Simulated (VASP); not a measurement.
Input of a VASP 6.6.1 run:

File INCAR:

```
  PREC = Accurate
  ENCUT = 500
  EDIFF = 1E-6
  ISMEAR = 0
  SIGMA = 0.1
  LREAL = False
  LASPH = True
  NELM = 120
  ALGO = Normal
  ISIF = 2
  LWAVE = False
  LCHARG = False
  NBANDS = 18
  GGA_COMPAT = False
```

Contents of KPOINTS:

```
regular mesh
0
Gamma
  6 6 6
```

Contents of POSCAR:

```
ScPt
1.0
    3.2700000000      0.0000000000      0.0000000000
    0.0000000000      3.2700000000      0.0000000000
    0.0000000000      0.0000000000      3.2700000000
Sc Pt
1 1
Direct
    0.5000000000      0.5000000000      0.5000000000
    0.0000000000      0.0000000000      0.0000000000
```

Potentials or basis: VASP PAW LDA potentials, release 64 (Sc_sv, Pt).

The run is started by

```bash
$ cat potpaw_LDA.64/Sc_sv/POTCAR potpaw_LDA.64/Pt/POTCAR > POTCAR
$ mpirun -np 1 vasp_std > vasp.out
```

Question: What does it give for the band gap on the k mesh?

Answer: Zero (an odd number of electrons rules out a gap without spin polarisation).

Question: What does it give for the pressure?

Answer: -5.8 GPa.

Caveat: the cell stands under tension; spin-orbit coupling is left out, which moves the levels of the heavy elements.

Timing: the LDA single point behind this (2 atoms in its input) took 4.7 s on one MPI rank of Intel Xeon 8481C. The host was shared with other jobs.
